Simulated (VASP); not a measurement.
# Cr (Im-3m) in VASP: settings compared, part 2 of 2

VASP 6.6.1. The steps go on from the part before.

### Step 4. Single point, r2SCAN

POSCAR

```
Cr
1.0
   -1.4145317838      1.4145317838      1.4145317838
    1.4145317838     -1.4145317838      1.4145317838
    1.4145317838      1.4145317838     -1.4145317838
Cr
1
Direct
    0.0000000000      0.0000000000      0.0000000000
```

INCAR.step1

```
SYSTEM = Cr
PREC = Accurate
ENCUT = 520
ISMEAR = 0
SIGMA = 0.05
LREAL = .False.
LASPH = .True.
NELM = 100
NBANDS = 12
GGA = PE
ALGO = Normal
EDIFF = 1E-4
LWAVE = .True.
LCHARG = .False.
```

INCAR.step2

```
SYSTEM = Cr
PREC = Accurate
ENCUT = 520
EDIFF = 1E-7
ISMEAR = 0
SIGMA = 0.05
LREAL = .False.
LASPH = .True.
NELM = 100
ALGO = Normal
ISIF = 2
LWAVE = .False.
LCHARG = .False.
METAGGA = R2SCAN
LMIXTAU = .True.
NBANDS = 12
ISTART = 1
```

KPOINTS

```
regular mesh
0
Gamma
  20 20 20
  0 0 0
```

Potentials or basis: VASP PAW PBE potentials, release 64 (Cr_pv).

The run is started by

```
$ cat potpaw_PBE.64/Cr_pv/POTCAR > POTCAR
$ cp INCAR.step1 INCAR
$ mpirun -np 1 vasp_std > vasp.out
$ cp INCAR.step2 INCAR
$ mpirun -np 1 vasp_std > vasp.out
```

OUTCAR:

```text
SYSTEM = Cr
   PREC = Accurate
   ENCUT = 520
   EDIFF = 1E-7
   ISMEAR = 0
   LREAL = .False.
   LASPH = .True.
   NELM = 100
   ISIF = 2
   METAGGA = R2SCAN
   ISTART = 1

 ion  position               nearest neighbor table
   1  0.000  0.000  0.000-

  LATTYP: Found a body centered cubic cell.
 ALAT       =     2.8290635676

  Lattice vectors:

 A1 = (  -1.4145317838,   1.4145317838,   1.4145317838)
 A2 = (   1.4145317838,  -1.4145317838,   1.4145317838)
[... 539 lines left out ...]
     12      30.2847      0.00000

 [... further k-points ...]

------------------------ aborting loop because EDIFF is reached ----------------------------------------

  FORCE on cell =-STRESS in cart. coord.  units (eV):
  Direction    XX          YY          ZZ          XY          YZ          ZX
  --------------------------------------------------------------------------------------
  -------------------------------------------------------------------------------------
  Total        0.0467664      0.0467664      0.0467664     -0.0000000      0.0000000      0.0000000
  in kB        6.6182956      6.6182956      6.6182956     -0.0000000      0.0000000      0.0000000
  external PRESSURE =       6.6182956 kB  Pullay stress =       0.0000000 kB

 VOLUME and BASIS-vectors are now :
 -----------------------------------------------------------------------------
  energy-cutoff  :      520.00
  volume of cell :       11.32
      direct lattice vectors                 reciprocal lattice vectors
    -1.414531784  1.414531784  1.414531784     0.000000000  0.353473853  0.353473853
     1.414531784 -1.414531784  1.414531784     0.353473853  0.000000000  0.353473853
     1.414531784  1.414531784 -1.414531784     0.353473853  0.353473853  0.000000000

 POSITION                                       TOTAL-FORCE (eV/Angst)
 -----------------------------------------------------------------------------------
      0.00000      0.00000      0.00000         0.000000     -0.000000     -0.000000
 -----------------------------------------------------------------------------------
    total drift:                                0.000000      0.000000      0.000000

  FREE ENERGIE OF THE ION-ELECTRON SYSTEM (eV)
  ---------------------------------------------------
  free  energy   TOTEN  =       -14.8078841374 eV

  energy  without entropy=      -14.8071001903  energy(sigma->0) =      -14.80749216
```

OUTCAR.step1:

```text
SYSTEM = Cr
   PREC = Accurate
   ENCUT = 520
   ISMEAR = 0
   LREAL = .False.
   LASPH = .True.
   NELM = 100
[... 576 lines left out ...]
 -----------------------------------------------------------------------------------
      0.00000      0.00000      0.00000        -0.000000     -0.000000      0.000000
 -----------------------------------------------------------------------------------
    total drift:                                0.000000      0.000000     -0.000000

  FREE ENERGIE OF THE ION-ELECTRON SYSTEM (eV)
  ---------------------------------------------------
  free  energy   TOTEN  =        -9.5143425727 eV

  energy  without entropy=       -9.5133341934  energy(sigma->0) =       -9.51383838
```

It took 81 s on 1 thread of Intel Xeon 6975P-C, shared host; peak memory 0.15 GiB.

What came out:

| Item | Value |
| --- | --- |
| Free energy | -14.8079 eV |
| Pressure | 0.7 GPa |
| Band gap on the k mesh | zero (band 6 reaches 13.77 eV, above the bottom of band 7 at 10.22 eV) |

Caveat: the PAW data sets were made with another functional, which shifts forces and pressure a little; the run has no spin polarisation.

### Step 5. Single point, r2SCAN, collinear spin, ferromagnetic start

This run uses another cell than the first one, of 11.13 Å³/atom, 0.981 times its volume.

POSCAR

```
Cr
1.0
   -1.4063194939      1.4063194939      1.4063194939
    1.4063194939     -1.4063194939      1.4063194939
    1.4063194939      1.4063194939     -1.4063194939
Cr
1
Direct
    0.0000000000      0.0000000000      0.0000000000
```

INCAR.step1

```
SYSTEM = Cr
PREC = Accurate ; ENCUT = 520
ISMEAR = 0 ; SIGMA = 0.05
LREAL = .False. ; LASPH = .True.
NELM = 150 ; ISPIN = 2
MAGMOM = 0.05 ; LMAXMIX = 4
NBANDS = 16 ; GGA = PE
ALGO = Normal ; EDIFF = 1E-4
LWAVE = .True. ; LCHARG = .False.
```

INCAR.step2

```
SYSTEM = Cr
PREC = Accurate ; ENCUT = 520
EDIFF = 1E-6 ; ISMEAR = 0
SIGMA = 0.05 ; LREAL = .False.
LASPH = .True. ; NELM = 150
ALGO = Normal ; ISIF = 2
LWAVE = .False. ; LCHARG = .False.
ISPIN = 2 ; MAGMOM = 0.05
LORBIT = 11 ; LMAXMIX = 4
METAGGA = R2SCAN ; LMIXTAU = .True.
NBANDS = 16 ; ISTART = 1
```

KPOINTS is that of step 4.

Potentials or basis: VASP PAW PBE potentials, release 64 (Cr_pv).

The run is started by

```
$ cat potpaw_PBE.64/Cr_pv/POTCAR > POTCAR
$ cp INCAR.step1 INCAR
$ mpirun -np 1 vasp_std > vasp.out
$ cp INCAR.step2 INCAR
$ mpirun -np 1 vasp_std > vasp.out
```

OUTCAR:

```text
SYSTEM = Cr
   PREC = Accurate
   ENCUT = 520
   EDIFF = 1E-6
   ISMEAR = 0
   LREAL = .False.
   LASPH = .True.
   NELM = 150
   ISIF = 2
   ISPIN = 2
   LORBIT = 11
   METAGGA = R2SCAN
   ISTART = 1

 ion  position               nearest neighbor table
   1  0.000  0.000  0.000-

  LATTYP: Found a body centered cubic cell.
 ALAT       =     2.8126389878

  Lattice vectors:

 A1 = (  -1.4063194939,   1.4063194939,   1.4063194939)
 A2 = (   1.4063194939,  -1.4063194939,   1.4063194939)
 A3 = (   1.4063194939,   1.4063194939,  -1.4063194939)

Analysis of symmetry for initial positions (statically):
=====================================================================
 Subroutine PRICEL returns:
 Original cell was already a primitive cell.

 Routine SETGRP: Setting up the symmetry group for a
 body centered cubic supercell.

 Subroutine GETGRP returns: Found 48 space group operations
 (whereof 48 operations were pure point group operations)
 out of a pool of 48 trial point group operations.

The static configuration has the point symmetry O_h .

Analysis of symmetry for dynamics (positions and initial velocities):
=====================================================================
 Subroutine PRICEL returns:
 Original cell was already a primitive cell.

 Routine SETGRP: Setting up the symmetry group for a
 body centered cubic supercell.

 Subroutine GETGRP returns: Found 48 space group operations
 (whereof 48 operations were pure point group operations)
 out of a pool of 48 trial point group operations.

The dynamic configuration has the point symmetry O_h .

Analysis of structural, dynamic, and magnetic symmetry:
=====================================================================
 Subroutine PRICEL returns:
 Original cell was already a primitive cell.

 Routine SETGRP: Setting up the symmetry group for a
 body centered cubic supercell.

 Subroutine GETGRP returns: Found 48 space group operations
 (whereof 48 operations were pure point group operations)
[... 137 lines left out ...]

 number of electron      12.0000013 magnetization      -0.0000016

 number of electron      12.0000013 magnetization       0.0000003

 Free energy of the ion-electron system (eV)
  ---------------------------------------------------
  ext. energy  EPLUGINS =         0.00000000
  ---------------------------------------------------
  free energy    TOTEN  =       -14.80397921 eV

  energy without entropy =      -14.80325632  energy(sigma->0) =      -14.80361776

 E-fermi :  11.4896     XC(G=0): -15.2344

 val. band max:       11.4801217877   @ k =   0.1500   0.0500   0.0000
 cond. band min:      11.4904925160   @ k =  -0.1500   0.1500   0.1500
 fundamental gap:      0.0103707283
 Fermi energy:        11.4896396318

 spin component 1

 k-point     1 :       0.0000    0.0000    0.0000
  band No.  band energies     occupation
      1     -32.8150      1.00000
      2     -32.8150      1.00000
      3     -32.8150      1.00000
      4       2.9081      1.00000
      5      10.4514      1.00000
      6      10.4515      1.00000
[... 435 lines left out ...]
      5       9.2889      1.00000
      6       9.8676      1.00000
[... 8 lines left out ...]
     15      43.1368      0.00000
     16      44.5085      0.00000

 [... further k-points ...]

 spin component 2

 k-point     1 :       0.0000    0.0000    0.0000
  band No.  band energies     occupation
      1     -32.8150      1.00000
      2     -32.8150      1.00000
      3     -32.8150      1.00000
      4       2.9081      1.00000
      5      10.4514      1.00000
      6      10.4515      1.00000
[... 435 lines left out ...]
      5       9.2889      1.00000
      6       9.8676      1.00000
[... 8 lines left out ...]
     15      43.1368      0.00000
     16      44.5085      0.00000

 [... further k-points ...]

------------------------ aborting loop because EDIFF is reached ----------------------------------------

  FORCE on cell =-STRESS in cart. coord.  units (eV):
  Direction    XX          YY          ZZ          XY          YZ          ZX
  --------------------------------------------------------------------------------------
  -------------------------------------------------------------------------------------
  Total        0.3983466      0.3983466      0.3983466     -0.0000000      0.0000000      0.0000000
  in kB       57.3666854     57.3666854     57.3666854     -0.0000000      0.0000000      0.0000000
  external PRESSURE =      57.3666854 kB  Pullay stress =       0.0000000 kB

 VOLUME and BASIS-vectors are now :
 -----------------------------------------------------------------------------
  energy-cutoff  :      520.00
  volume of cell :       11.13
      direct lattice vectors                 reciprocal lattice vectors
    -1.406319494  1.406319494  1.406319494     0.000000000  0.355537986  0.355537986
     1.406319494 -1.406319494  1.406319494     0.355537986  0.000000000  0.355537986
     1.406319494  1.406319494 -1.406319494     0.355537986  0.355537986  0.000000000

 POSITION                                       TOTAL-FORCE (eV/Angst)
 -----------------------------------------------------------------------------------
      0.00000      0.00000      0.00000         0.000000     -0.000000     -0.000000
 -----------------------------------------------------------------------------------
    total drift:                                0.000000     -0.000000      0.000000

  FREE ENERGIE OF THE ION-ELECTRON SYSTEM (eV)
  ---------------------------------------------------
  free  energy   TOTEN  =       -14.8039792064 eV

  energy  without entropy=      -14.8032563227  energy(sigma->0) =      -14.80361776

 total charge

# of ion       s       p       d       tot
------------------------------------------
    1        0.695   6.449   4.216  11.360

 magnetization (x)

# of ion       s       p       d       tot
------------------------------------------
    1        0.000  -0.000   0.000   0.000
```

OSZICAR.step1:

```text
N       E                     dE             d eps       ncg     rms          rms(c)
DAV:   1     0.774355630605E+02    0.77436E+02   -0.61184E+03 16920   0.858E+02
DAV:   2    -0.970036082035E+01   -0.87136E+02   -0.82835E+02 17720   0.245E+02
DAV:   3    -0.111148727120E+02   -0.14145E+01   -0.14123E+01 18592   0.344E+01
DAV:   4    -0.111193950516E+02   -0.45223E-02   -0.45223E-02 19040   0.193E+00
DAV:   5    -0.111194256660E+02   -0.30614E-04   -0.30616E-04 18728   0.142E-01    0.135E+01
DAV:   6    -0.953558914542E+01    0.15838E+01   -0.18998E+00 16776   0.258E+01    0.182E+00
DAV:   7    -0.951597770214E+01    0.19611E-01   -0.26009E-02 17344   0.180E+00    0.103E+00
DAV:   8    -0.950529566853E+01    0.10682E-01   -0.24278E-03 19640   0.633E-01    0.139E-01
DAV:   9    -0.950533824828E+01   -0.42580E-04   -0.13636E-04 16400   0.128E-01
   1 F= -.95053382E+01 E0= -.95048691E+01  d E =-.938340E-03  mag=     0.0002
```

Wall time 3.2 min (1 thread of Intel Xeon 6975P-C, shared host); peak memory 0.18 GiB.

Results:

```
Free energy                                           : -14.8040 eV
Pressure                                              : 5.7 GPa
Band gap on the k mesh                                : zero (filled and empty bands overlap)
Net moment                                            : 0.00 μB per cell
Valence electrons inside the program's atomic spheres : Cr 11.36
```

Caveat: the PAW data sets were made with another functional, which shifts forces and pressure a little.

### Step 6. The runs side by side

```tsv
level	spin	cell	k mesh	gap on the mesh (eV)	pressure (GPa)	moment (μB)
PBE	collinear, ferromagnetic start	a = 2.451 Å, angles 109.5°, 1 atom	10 × 10 × 10	none	4.8	0.00
PBE	collinear, ferromagnetic start	a = 2.468 Å, angles 109.5°, 1 atom	10 × 10 × 10	none	-0.6	0.00
r2SCAN	off	a = 2.450 Å, angles 109.5°, 1 atom	20 × 20 × 20	none	0.7	-
r2SCAN	collinear, ferromagnetic start	a = 2.436 Å, angles 109.5°, 1 atom	20 × 20 × 20	none	5.7	0.00
```

Alike in all rows: task single point; potentials or basis VASP PAW PBE potentials, release 64 (Cr_pv); cutoff (eV) 520; smearing gaussian 0.05 eV.

Caveats: the PAW data sets were made with another functional, which shifts forces and pressure a little (some runs).

Total energies depend on the potentials used, so only differences within one code and one set of settings carry meaning.
